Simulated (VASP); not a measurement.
# SiC20 in VASP: a series of runs

Runs on SiC20. Level: PBE+D3(BJ). Tasks: single point.

Program: VASP 6.6.1. These are calculated values, not measurements. Logs are shortened: lines on timing, memory, paths and dates and some standing lists are left out, and cuts for length are marked.

### 1 The cell of the first run

The cell holds a slab with vacuum, 21 atoms: a = 4.930 Å, b = 7.180 Å, c = 22.129 Å, α = 90.00°, β = 90.00°, γ = 99.88°.

### 2 Single point, PBE+D3(BJ)

Input file INCAR:

```
PREC = Accurate
ENCUT = 520
EDIFF = 1E-6
ISMEAR = 0
SIGMA = 0.1
LREAL = Auto
LASPH = T
NELM = 80
ALGO = Normal
ISIF = 2
LWAVE = F
LCHARG = T
LDIPOL = T
IDIPOL = 3
DIPOL = 0.5 0.5 0.306
GGA = PE
IVDW = 12
LELF = T
LVHAR = T
LVACPOTAV = T
NBANDS = 58
```

Input file KPOINTS:

```
Automatic mesh
0
Gamma
  6 4 1
```

Input file POSCAR:

```
SiC20
1.0
    4.9300510483      0.0000000000      0.0000000000
   -1.2325127621      7.0736882673      0.0000000000
    0.0000000000      0.0000000000     22.1293523549
C Si
20 1
Direct
    0.3858166895      0.5432667578      0.1807554029
    0.8858166895      0.5432667578      0.1807554029
    0.2722014076      0.0888056305      0.2267404590
    0.7722014076      0.0888056305      0.2267404590
    0.4009962183      0.6039848731      0.2420688497
    0.9009962183      0.6039848731      0.2420688497
    0.0297911243      0.1191644973      0.2573972018
    0.5297911243      0.1191644973      0.2573972018
    0.1585861258      0.6343445031      0.2727255152
    0.6585861258      0.6343445031      0.2727255152
    0.0461074868      0.1844301691      0.3199090572
    0.5461074868      0.1844301691      0.3199090572
    0.1537589873      0.6150359018      0.3368154657
    0.6537589873      0.6150359018      0.3368154657
    0.3084764848      0.2339064522      0.3480645378
    0.8084764848      0.2339064522      0.3480645378
    0.3880568074      0.5522270554      0.3629961795
    0.8880568074      0.5522270554      0.3629961795
    0.3445502047      0.3782016492      0.3944694004
    0.8445502047      0.3782016492      0.3944694004
    0.5945502047      0.3782016492      0.5481114928
```

Potentials or basis: VASP PAW PBE potentials, release 64 (C, Si).

Command:

```sh
$ cat potpaw_PBE.64/C/POTCAR potpaw_PBE.64/Si/POTCAR > POTCAR
$ mpirun -np 1 vasp_std > vasp.out
```

OUTCAR:

```text
PREC = Accurate
   ENCUT = 520
   EDIFF = 1E-6
   ISMEAR = 0
   LREAL = Auto
   LASPH = T
   NELM = 80
   ISIF = 2
   GGA = PE
   IVDW = 12
 IVDW          = 12

 ion  position               nearest neighbor table
   1  0.386  0.543  0.181-   5 1.42
   2  0.886  0.543  0.181-   6 1.42
   3  0.272  0.089  0.227-   8 1.42   7 1.42
   4  0.772  0.089  0.227-   7 1.42   8 1.42
   5  0.401  0.604  0.242-   1 1.42  10 1.42   9 1.42
   6  0.901  0.604  0.242-   2 1.42   9 1.42  10 1.42
   7  0.030  0.119  0.257-   4 1.42   3 1.42  11 1.46
   8  0.530  0.119  0.257-   3 1.42   4 1.42  12 1.46
   9  0.159  0.634  0.273-   6 1.42   5 1.42  13 1.42
  10  0.659  0.634  0.273-   5 1.42   6 1.42  14 1.42
  11  0.046  0.184  0.320-  15 1.42  16 1.42   7 1.46
  12  0.546  0.184  0.320-  16 1.42  15 1.42   8 1.46
  13  0.154  0.615  0.337-   9 1.42  18 1.43  17 1.43
  14  0.654  0.615  0.337-  10 1.42  17 1.43  18 1.43
  15  0.308  0.234  0.348-  11 1.42  12 1.42  19 1.45
  16  0.808  0.234  0.348-  12 1.42  11 1.42  20 1.45
  17  0.388  0.552  0.363-  19 1.41  14 1.43  13 1.43
  18  0.888  0.552  0.363-  20 1.41  13 1.43  14 1.43
  19  0.345  0.378  0.394-  17 1.41  15 1.45
  20  0.845  0.378  0.394-  18 1.41  16 1.45
  21  0.595  0.378  0.548-

  LATTYP: Found a simple monoclinic cell.
 ALAT       =     4.9300510483
 B/A-ratio  =     4.4886659668
 C/A-ratio  =     1.4564273888
 COS(beta)  =    -0.1716529104

  Lattice vectors:

 A1 = (   4.9300510483,   0.0000000000,   0.0000000000)
 A2 = (   0.0000000000,   0.0000000000, -22.1293523549)
 A3 = (  -1.2325127621,   7.0736882673,   0.0000000000)

Analysis of symmetry for initial positions (statically):
=====================================================================
 Subroutine PRICEL returns:
 Original cell was already a primitive cell.

 Routine SETGRP: Setting up the symmetry group for a
 simple monoclinic supercell.

 Subroutine GETGRP returns: Found  1 space group operations
 (whereof  1 operations were pure point group operations)
 out of a pool of  4 trial point group operations.

The static configuration has the point symmetry C_1 .

Analysis of symmetry for dynamics (positions and initial velocities):
=====================================================================
 Subroutine PRICEL returns:
 Original cell was already a primitive cell.

 Routine SETGRP: Setting up the symmetry group for a
 simple monoclinic supercell.

 Subroutine GETGRP returns: Found  1 space group operations
 (whereof  1 operations were pure point group operations)
 out of a pool of  4 trial point group operations.

The dynamic configuration has the point symmetry C_1 .

 Subroutine INISYM returns: Found  1 space group operations
 (whereof  1 operations are pure point group operations),
 and found     1 'primitive' translations

----------------------------------------------------------------------------------------

                                     Primitive cell

  volume of cell :     771.7312

  direct lattice vectors                    reciprocal lattice vectors
     4.930051048  0.000000000  0.000000000     0.202837656  0.035342242  0.000000000
    -1.232512762  7.073688267  0.000000000     0.000000000  0.141368967  0.000000000
     0.000000000  0.000000000 22.129352355     0.000000000  0.000000000  0.045188851

  length of vectors
     4.930051048  7.180261375 22.129352355     0.205893635  0.141368967  0.045188851

  position of ions in fractional coordinates (direct lattice)
     0.385816689  0.543266758  0.180755403
     0.885816689  0.543266758  0.180755403
     0.272201408  0.088805630  0.226740459
     0.772201408  0.088805630  0.226740459
     0.400996218  0.603984873  0.242068850
     0.900996218  0.603984873  0.242068850
[... 13 lines left out ...]
     0.844550205  0.378201649  0.394469400
     0.594550205  0.378201649  0.548111493

  ion indices of the primitive-cell ions
   primitive index   ion index
                 1           1
                 2           2
                 3           3
                 4           4
                 5           5
                 6           6
[... 13 lines left out ...]
                20          20
                21          21

----------------------------------------------------------------------------------------

 KPOINTS: Automatic mesh

Automatic generation of k-mesh.
 Grid dimensions read from file:
 generate k-points for:    6    4    1

 Generating k-lattice:

  Cartesian coordinates                     Fractional coordinates (reciprocal lattice)
     0.033806276  0.005890374  0.000000000     0.166666667  0.000000000  0.000000000
     0.000000000  0.035342242  0.000000000     0.000000000  0.250000000  0.000000000
     0.000000000  0.000000000  0.045188851     0.000000000  0.000000000  1.000000000

  Length of vectors
     0.034315606  0.035342242  0.045188851

  Shift w.r.t. Gamma in fractional coordinates (k-lattice)
     0.000000000  0.000000000  0.000000000

 Subroutine IBZKPT returns following result:
 ===========================================

 Found     14 irreducible k-points:

 Following reciprocal coordinates:
            Coordinates               Weight
  0.000000  0.000000  0.000000      1.000000
  0.166667  0.000000  0.000000      2.000000
  0.333333  0.000000  0.000000      2.000000
  0.500000  0.000000  0.000000      1.000000
  0.000000  0.250000  0.000000      2.000000
  0.166667  0.250000  0.000000      2.000000
  0.333333  0.250000  0.000000      2.000000
  0.500000  0.250000  0.000000      2.000000
 -0.333333  0.250000  0.000000      2.000000
 -0.166667  0.250000  0.000000      2.000000
  0.000000  0.500000  0.000000      1.000000
  0.166667  0.500000  0.000000      2.000000
  0.333333  0.500000  0.000000      2.000000
  0.500000  0.500000  0.000000      1.000000
   k-points           NKPTS =     14   k-points in BZ     NKDIM =     14   number of bands    NBANDS=     58
   number of dos      NEDOS =    301   number of ions     NIONS =     21
   total plane-waves  NPLWV = 362880
   dimension x,y,z NGX =    40 NGY =   54 NGZ =  168
   dimension x,y,z NGXF=    80 NGYF=  108 NGZF=  336
   ions per type =              20   1
   NGX,Y,Z   is equivalent  to a cutoff of  13.49, 12.50, 12.62 a.u.
   NGXF,Y,Z  is equivalent  to a cutoff of  26.98, 25.01, 25.24 a.u.
 SYSTEM =  unknown system
   PREC   = accura    normal or accurate (medium, high low for compatibility)
   ISTART =      0    job   : 0-new  1-cont  2-samecut
   ICHARG =      2    charge: 1-file 2-atom 10-const
   ISPIN  =      1    spin polarized calculation?
   LNONCOLLINEAR =      F non collinear calculations
   LSORBIT =      F    spin-orbit coupling
   LASPH  =      T    aspherical Exc in radial PAW
   ENCUT  =  520.0 eV  38.22 Ry    6.18 a.u.   9.17 13.35 41.15*2*pi/ulx,y,z
   NELM   =     80;   NELMIN=  2; NELMDL= -5     # of ELM steps
   EDIFF  = 0.1E-05   stopping-criterion for ELM
   LREAL  =      T    real-space projection
   EDIFFG = 0.1E-04   stopping-criterion for IOM
   NSW    =      0    number of steps for IOM
   IBRION =     -1    ionic relax: 0-MD 1-quasi-New 2-CG
   NFREE  =      0    steps in history (QN), initial steepest desc. (CG)
   ISIF   =      2    stress and relaxation
   ISYM   =      2    0-nonsym 1-usesym 2-fastsym
   POTIM  = 0.5000    time-step for ionic-motion
   TEBEG  =    0.0;   TEEND  =   0.0 temperature during run
   PSTRESS=    0.0 pullay stress
   NELECT =      84.0000    total number of electrons
   NUPDOWN=      -1.0000    fix difference up-down
   EMIN   =  10.00;   EMAX   =-10.00  energy-range for DOS
   EFERMI =   0.00;   METHOD = LEGACY
   ISMEAR =     0;   SIGMA  =   0.10  broadening in eV -4-tet -1-fermi 0-gaus
   EFERMI_NEDOS =   21; number of points for ismear=-14 and -15
   IALGO  =     38    algorithm
   IMIX   =      4    mixing-type and parameters
     AMIX     =   0.40;   BMIX     =  1.00
     AMIX_MAG =   1.60;   BMIX_MAG =  1.00
  volume/ion in A,a.u.               =      36.75       248.00
  Fermi-wavevector in a.u.,A,eV,Ry     =   0.781650  1.477105  8.312852  0.610977
  Thomas-Fermi vector in A             =   1.885212
   LORBIT       =      0    0 simple, 1 ext, 2 COOP (PROOUT), +10 PAW based schemes
   GGA     = PE    functional components
   LHFCALC =     F    Hartree Fock is set to
   AEXX    =    0.0000 exact exchange contribution
   IVDW    =    12    specifies the selected vdW correction
   LEPSILON=     F    determine dielectric tensor
   LRPA    =     F    only Hartree local field effects (RPA)
 non-spin polarized calculation
 Gauss-broadening in eV      SIGMA  =   0.10
  energy-cutoff  :      520.00
  volume of cell :      771.73
 maximum number of plane-waves:     20814
 NGX is ok and might be reduce to    40

 dipolmoment           0.000000      0.000000      0.203804 electrons x Angstroem

 number of electron      84.0000001 magnetization

 dipolmoment           0.000000      0.000000     -0.653840 electrons x Angstroem

 Free energy of the ion-electron system (eV)
  ---------------------------------------------------
  ext. energy  EPLUGINS =         0.00000000
  ---------------------------------------------------
  free energy    TOTEN  =      -160.79948385 eV

  energy without entropy =     -160.67154464  energy(sigma->0) =     -160.73551425

 E-fermi :  -3.0935     XC(G=0):  -3.7410

 val. band max:       -3.0955705520   @ k =   0.1667   0.0000   0.0000
 cond. band min:      -3.0922203495   @ k =   0.3333   0.5000   0.0000
 fundamental gap:      0.0033502025
 Fermi energy:        -3.0935095292

 k-point     1 :       0.0000    0.0000    0.0000
  band No.  band energies     occupation
      1     -22.6031      2.00000
      2     -21.3769      2.00000
      3     -20.1561      2.00000
      4     -18.7981      2.00000
      5     -18.7024      2.00000
      6     -18.1235      2.00000
[... 46 lines left out ...]
     53       0.3471      0.00000
     54       0.3567      0.00000
[... 739 lines left out ...]
     53       0.5922      0.00000
     54       0.6004      0.00000
 [bands above 54 left out]

------------------------ aborting loop because EDIFF is reached ----------------------------------------

 Edisp (eV)   -2.33330

 E8    (eV) :    -0.7098

  FORCE on cell =-STRESS in cart. coord.  units (eV):
  Direction    XX          YY          ZZ          XY          YZ          ZX
  --------------------------------------------------------------------------------------
  -------------------------------------------------------------------------------------
  Total     -10.59984     0.64606    -6.90753     0.00046    -2.80543    -0.00682
  in kB     -22.00615     1.34127   -14.34059     0.00095    -5.82431    -0.01416
  external pressure =      -11.67 kB  Pullay stress =        0.00 kB

 VOLUME and BASIS-vectors are now :
 -----------------------------------------------------------------------------
  energy-cutoff  :      520.00
  volume of cell :      771.73
      direct lattice vectors                 reciprocal lattice vectors
     4.930051048  0.000000000  0.000000000     0.202837656  0.035342242  0.000000000
    -1.232512762  7.073688267  0.000000000     0.000000000  0.141368967  0.000000000
     0.000000000  0.000000000 22.129352355     0.000000000  0.000000000  0.045188851

 POSITION                                       TOTAL-FORCE (eV/Angst)
 -----------------------------------------------------------------------------------
      1.23251      3.84290      4.00000        -0.001199      0.340603      1.400588
      3.69754      3.84290      4.00000         0.007463      0.340122      1.400638
      1.23251      0.62818      5.01762         0.055428      0.536607      1.745756
      3.69754      0.62818      5.01762        -0.065867      0.534072      1.745966
      1.23251      4.27240      5.35683         0.000275      0.576088     -2.432890
      3.69754      4.27240      5.35683        -0.004765      0.576940     -2.433702
[... 13 lines left out ...]
      3.69754      2.67528      8.72935         0.171107     -0.043240      0.524201
      2.46502      2.67528     12.12935         0.003549     -0.022707     -0.803353
 -----------------------------------------------------------------------------------
    total drift:                               -0.036336     -0.002484      0.021654

  FREE ENERGIE OF THE ION-ELECTRON SYSTEM (eV)
  ---------------------------------------------------
  free  energy   TOTEN  =      -163.1327812100 eV

  energy  without entropy=     -163.0048420025  energy(sigma->0) =     -163.06881161

 vacuum level on the upper side and lower side of the slab         0.839         4.232
```

Run time: 16 min. Hardware: 1 thread of Intel Xeon 6975P-C (Granite Rapids), shared host; peak memory 0.91 GiB.

Results:

| Item | Value |
| --- | --- |
| Free energy | -163.1328 eV |
| Largest force | 2.501 eV/Å |
| Band gap on the k mesh | zero (bands 42 and 43 overlap by 0.07 eV) |
| Dispersion energy per atom | -0.111 eV |

Forces in eV/Å, atoms in the order of the input:
```
C   -0.001  0.341  1.401
C    0.007  0.340  1.401
C    0.055  0.537  1.746
C   -0.066  0.534  1.746
C    0.000  0.576 -2.433
C   -0.005  0.577 -2.434
C   -0.003 -0.818 -1.607
C   -0.002 -0.832 -1.519
C    0.002 -0.625  0.705
C    0.001 -0.590  0.702
C    0.003 -0.026 -0.036
C    0.003 -0.004 -0.031
C   -0.005 -0.080 -0.002
C   -0.006 -0.016 -0.004
C    0.061 -0.134  0.006
C   -0.061 -0.134  0.005
C    0.093  0.233  0.055
C   -0.090  0.232  0.055
C   -0.163 -0.044  0.524
C    0.171 -0.043  0.524
Si   0.004 -0.023 -0.803
```

### 3 Single point, PBE+D3(BJ)

Input file INCAR:

```
SYSTEM = SiC20
  PREC = Accurate
  ENCUT = 520
  EDIFF = 1E-6
  ISMEAR = 0
  SIGMA = 0.1
  LREAL = Auto
  LASPH = .True.
  NELM = 80
  ALGO = Normal
  ISIF = 2
  LWAVE = .False.
  LCHARG = .True.
  LDIPOL = .True.
  IDIPOL = 3
  DIPOL = 0.5 0.5 0.306
  GGA = PE
  IVDW = 12
  LELF = .True.
  LVHAR = .True.
  LVACPOTAV = .True.
  NBANDS = 58
```

Input file KPOINTS:

```
Automatic mesh
0
Gamma
  6 4 1
  0 0 0
```

Changes to POSCAR since step 2:

```diff
@@ -28,2 +28,2 @@
     0.8445502047      0.3782016492      0.3944694004
-    0.5945502047      0.3782016492      0.5481114928
+    0.5945502047      0.8782016492      0.5481114928
```

Potentials or basis: VASP PAW PBE potentials, release 64 (C, Si).

Command:

```sh
$ cat potpaw_PBE.64/C/POTCAR potpaw_PBE.64/Si/POTCAR > POTCAR
$ mpirun -np 1 vasp_std > vasp.out
```

OUTCAR:

```text
SYSTEM = SiC20
   PREC = Accurate
   ENCUT = 520
   EDIFF = 1E-6
   ISMEAR = 0
   LREAL = Auto
   LASPH = .True.
   NELM = 80
   ISIF = 2
   GGA = PE
   IVDW = 12
 IVDW          = 12

 ion  position               nearest neighbor table
   1  0.386  0.543  0.181-   5 1.42
   2  0.886  0.543  0.181-   6 1.42
   3  0.272  0.089  0.227-   8 1.42   7 1.42
   4  0.772  0.089  0.227-   7 1.42   8 1.42
   5  0.401  0.604  0.242-   1 1.42  10 1.42   9 1.42
   6  0.901  0.604  0.242-   2 1.42   9 1.42  10 1.42
   7  0.030  0.119  0.257-   4 1.42   3 1.42  11 1.46
   8  0.530  0.119  0.257-   3 1.42   4 1.42  12 1.46
   9  0.159  0.634  0.273-   6 1.42   5 1.42  13 1.42
  10  0.659  0.634  0.273-   5 1.42   6 1.42  14 1.42
  11  0.046  0.184  0.320-  15 1.42  16 1.42   7 1.46
  12  0.546  0.184  0.320-  16 1.42  15 1.42   8 1.46
  13  0.154  0.615  0.337-   9 1.42  18 1.43  17 1.43
  14  0.654  0.615  0.337-  10 1.42  17 1.43  18 1.43
  15  0.308  0.234  0.348-  11 1.42  12 1.42  19 1.45
  16  0.808  0.234  0.348-  12 1.42  11 1.42  20 1.45
  17  0.388  0.552  0.363-  19 1.41  14 1.43  13 1.43
[... 232 lines left out ...]
      1     -22.6204      2.00000
      2     -21.4104      2.00000
      3     -20.1954      2.00000
      4     -18.7893      2.00000
      5     -18.7445      2.00000
      6     -18.1605      2.00000
[... 787 lines left out ...]
     53       0.5613      0.00000
     54       0.5691      0.00000
 [bands above 54 left out]

------------------------ aborting loop because EDIFF is reached ----------------------------------------

 Edisp (eV)   -2.30062

 E8    (eV) :    -0.6948

  FORCE on cell =-STRESS in cart. coord.  units (eV):
  Direction    XX          YY          ZZ          XY          YZ          ZX
  --------------------------------------------------------------------------------------
  -------------------------------------------------------------------------------------
  Total     -10.81953    -0.00878    -4.99828    -0.00746    -2.71934    -0.00986
  in kB     -22.46223    -0.01823   -10.37683    -0.01549    -5.64557    -0.02047
  external pressure =      -10.95 kB  Pullay stress =        0.00 kB

 VOLUME and BASIS-vectors are now :
 -----------------------------------------------------------------------------
  energy-cutoff  :      520.00
  volume of cell :      771.73
      direct lattice vectors                 reciprocal lattice vectors
     4.930051048  0.000000000  0.000000000     0.202837656  0.035342242  0.000000000
    -1.232512762  7.073688267  0.000000000     0.000000000  0.141368967  0.000000000
     0.000000000  0.000000000 22.129352355     0.000000000  0.000000000  0.045188851

 POSITION                                       TOTAL-FORCE (eV/Angst)
 -----------------------------------------------------------------------------------
      1.23251      3.84290      4.00000         0.003082      0.371882      1.473864
      3.69754      3.84290      4.00000         0.003254      0.369343      1.471690
      1.23251      0.62818      5.01762        -0.003818      0.464878      1.824658
      3.69754      0.62818      5.01762        -0.007116      0.456256      1.829818
      1.23251      4.27240      5.35683        -0.000917      0.551039     -2.533173
      3.69754      4.27240      5.35683        -0.003662      0.557105     -2.528039
[... 13 lines left out ...]
      3.69754      2.67528      8.72935         0.005874     -0.027357      0.188415
      1.84877      6.21212     12.12935         0.002718     -0.001732     -0.115793
 -----------------------------------------------------------------------------------
    total drift:                               -0.036440     -0.002506      0.022478

  FREE ENERGIE OF THE ION-ELECTRON SYSTEM (eV)
  ---------------------------------------------------
  free  energy   TOTEN  =      -162.7506587975 eV

  energy  without entropy=     -162.5966516047  energy(sigma->0) =     -162.67365520

 vacuum level on the upper side and lower side of the slab         1.082         4.127
```

It took 15 min on 1 thread of Intel Xeon 6975P-C (Granite Rapids), shared host; peak memory 0.91 GiB.

Results:

- Free energy: -162.7507 eV
- Largest force: 2.592 eV/Å
- Band gap on the k mesh: zero (bands 42 and 43 overlap by 0.08 eV)
- Dispersion energy per atom: -0.110 eV

Forces on the atoms (eV/Å):
```
C    0.003  0.372  1.474
C    0.003  0.369  1.472
C   -0.004  0.465  1.825
C   -0.007  0.456  1.830
C   -0.001  0.551 -2.533
C   -0.004  0.557 -2.528
C   -0.004 -0.756 -1.674
C   -0.001 -0.755 -1.666
C    0.001 -0.644  0.784
C    0.003 -0.641  0.785
C    0.001  0.001  0.005
C    0.004  0.003  0.002
C   -0.010  0.021 -0.011
C   -0.001  0.022 -0.016
C   -0.001 -0.054 -0.029
C    0.002 -0.054 -0.035
C    0.003  0.084  0.041
C    0.001  0.062  0.021
C    0.002 -0.030  0.182
C    0.006 -0.027  0.188
Si   0.003 -0.002 -0.116
```

Levels at points of the mesh, in eV from the Fermi level:
| k point | band 39 | band 40 | band 41 | band 42 | band 43 | band 44 | band 45 | band 46 |
| --- | --- | --- | --- | --- | --- | --- | --- | --- |
| (0.00, 0.00, 0.00) | -1.05 | -0.81 | -0.34 | -0.05 | 0.00 | 0.05 | 0.61 | 0.68 |
| (0.50, 0.00, 0.00) | -1.36 | -0.29 | -0.08 | -0.08 | 0.15 | 0.18 | 0.43 | 0.44 |
| (0.00, 0.50, 0.00) | -1.05 | -0.81 | -0.34 | -0.11 | -0.04 | 0.00 | 0.68 | 0.72 |
| (0.50, 0.50, 0.00) | -1.33 | -0.28 | -0.04 | -0.04 | 0.14 | 0.15 | 0.44 | 0.45 |
